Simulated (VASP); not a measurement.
MgSe: single point with slater exchange, lda correlation

MgSe:

```
Mg Se
1.0
     0.00000    2.91518    2.91518
     2.91518    0.00000    2.91518
     2.91518    2.91518    0.00000
Mg Se
1 1
Direct
  0.00000 0.00000 0.00000
  0.25000 0.25000 0.25000
```

- Program: VASP 6.6.1
- Task: single point
- Functional: slater exchange, lda correlation
- Potentials or basis: VASP PAW PBE potentials, release 64 (Mg, Se)
- Cutoff: 600 eV
- k mesh: 5 × 5 × 5
- Occupations: gaussian, width 0.01 eV
- Spin: no spin polarisation
- Dipole correction: no
- Further INCAR settings: ALGO = Normal; EDIFF = 1e-06; NBANDS = 11

| Item | Value |
| --- | --- |
| Pressure | 1.3 GPa |
| Band gap on the k mesh | 2.65 eV |

Levels at points of the mesh, in eV from the valence-band top:
| k point | band 1 | band 2 | band 3 | band 4 | band 5 | band 6 | band 7 | band 8 | band 9 |
| --- | --- | --- | --- | --- | --- | --- | --- | --- | --- |
| (0.00, 0.00, 0.00) | -11.87 | 0.00 | 0.00 | 0.00 | 2.65 | 7.15 | 7.15 | 7.15 | 10.39 |

Run time: 7.7 s on 1 thread of AMD EPYC 7R13 Processor (Zen 3) (shared host), peak memory 0.17 GiB.

Caveat: the PAW data sets were made with another functional, which shifts forces and pressure a little.
